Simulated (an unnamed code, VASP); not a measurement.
# One calculation of AlC, two programs

```xyz
8
Lattice="3.1056 0.0002 0.0016 -1.5527 2.6856 0.0012 0.0062 0.0083 11.6610" Properties=species:S:1:pos:R:3 pbc="T T T"
Al    1.5700    0.9037    4.1086
Al    1.5471    0.9002    9.9388
Al   -0.0139    1.7862    1.7246
Al    0.0152    1.7980    7.5554
C    -1.5663    2.6814    0.6724
C     0.0155    0.0076    6.5021
C     0.0168    0.0084    5.1593
C    -0.0062    0.0048   10.9894
```

Change from the starting cell: cell x2, atoms moved at random (sigma 0.1 Å) and cell strained at random (1.5 %), then relaxed without symmetry.

Alike in both runs: functional PBE; k mesh 12 × 12 × 2; occupations gaussian, width 0.2 eV; no spin polarisation.

The unnamed code relaxed the structure, and its values are those at the end. VASP's run is a single point on that final structure, the one shown.

|  | VASP | unnamed code |
| --- | --- | --- |
| version | VASP 6.6.1 | unnamed code |
| potentials or method | VASP PAW PBE potentials, release 64 (Al, C) | scalar-relativistic, plane waves, PAW |
| plane-wave cutoff (eV) | 600 | 420 |
| valence electrons in the cell | 28 | 28 |

```tsv
	VASP	unnamed code	unnamed code less VASP
gap on the k mesh at the Fermi level (eV)	none	none	-
pressure (GPa)	-0.2	-0.1	+0.08
rms of the force components (eV/Å)	0.034	0.005	-0.0290
```

A gap of «none» marks a metal or a gap that the smearing closes.

How long it took:

- unnamed code: 208 s of wall time on 1 thread of an Arm Neoverse V1, started by `dft run input.yaml --threads 1 --pin off --max-ram 2560MiB --backend cpu --events-out ev --progress --plain --runs-dir out`.

Each time is that of a single run on a shared host, so it is rough. The unnamed code's time covers its whole relaxation, of 6 steps. The unnamed code was a development build.
